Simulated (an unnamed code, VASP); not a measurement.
**Sn: VASP beside the unnamed code**

The input INCAR:

```
SYSTEM = Sn
  PREC = Accurate
  ENCUT = 400
  EDIFF = 1E-8
  ISMEAR = -1
  SIGMA = 0.03
  LREAL = .False.
  LASPH = .True.
  NELM = 200
  ALGO = Normal
  ISIF = 2
  LWAVE = .False.
  LCHARG = .False.
  LNONCOLLINEAR = .True.
  MAGMOM = 0 0 0 0 0 0
  LORBIT = 11
  LSORBIT = .True.
  GGA_COMPAT = .False.
  LORBMOM = .True.
  GGA = PE
  LEFG = .True.
  NBANDS = 40
```

Contents of KPOINTS:

```
Automatic mesh
0
Gamma
  9 9 9
  0 0 0
```

Contents of POSCAR:

```
Sn
1.0
    0.0000000000      3.2456000000      3.2456000000
    3.2456000000      0.0000000000      3.2456000000
    3.2456000000      3.2456000000      0.0000000000
Sn
2
Direct
    0.5000000000      0.5000000000      0.5000000000
    0.7500000000      0.7500000000      0.7500000000
```

Input for the unnamed code:

```yaml
crystal:
  lattice:
    - [0.0, 3.2456, 3.2456]
    - [3.2456, 0.0, 3.2456]
    - [3.2456, 3.2456, 0.0]
  atoms:
    - { symbol: Sn, position: [0.5, 0.5, 0.5] }
    - { symbol: Sn, position: [0.75, 0.75, 0.75] }
kpoints:
  mp_grid: { grid: [9, 9, 9] }
  band_path:
    path:
      - [0.0, 0.0, 0.0]
      - [0.5, 0.0, 0.5]
      - [0.625, 0.25, 0.625]
      - [0.375, 0.375, 0.75]
      - [0.0, 0.0, 0.0]
      - [0.5, 0.5, 0.5]
      - [0.5, 0.25, 0.75]
      - [0.5, 0.0, 0.5]
    npoints: 5
scf:
  occupations: { method: fermi_dirac, width: 0.03 }
hamiltonian:
  xc: pbe
  pseudopotentials: { kind: paw_fr }
output:
  forces: true
  stress: true
  eigenvalues: true
  efg: { contact_densities: true }
magnetization:
  noncollinear: true
  spin_orbit: true
```

Alike in both runs: task electric field gradients; functional PBE; k mesh 9 × 9 × 9; occupations fermi-dirac, width 0.03 eV; non-collinear spin, spin-orbit coupling.

|  | VASP | unnamed code |
| --- | --- | --- |
| version | VASP 6.6.1 | unnamed code |
| potentials or method | VASP PAW PBE potentials, release 64 (Sn_d) | PAW with the unnamed code's default frozen-core files, fully relativistic files with spin-orbit coupling |
| plane-wave cutoff (eV) | 400 | 420 |
| valence electrons in the cell | 28 | 28 |

```csv
,VASP,unnamed code,unnamed code less VASP
pressure (GPa),3.2,3.2,+0.03
```

With one functional, cell and mesh, what is left measures potentials, basis and numerics.

Time and hardware:

|  | VASP | unnamed code |
| --- | --- | --- |
| wall time | not given | 14 s |
| run on | 1 core | 1 thread |
| processor | Intel Xeon 8259CL | Intel Xeon 6975P-C (Granite Rapids) |
| launch command | `mpirun -np 1 vasp_ncl > vasp.out` | `dft run input.yaml --threads 1 --pin off --max-ram 2048MiB --backend cpu --events-out ev --progress --plain --runs-dir out` |

Each run was timed once on a host shared with other jobs, which can slow it. A time includes anything else that the run computed. The unnamed code was a development build.
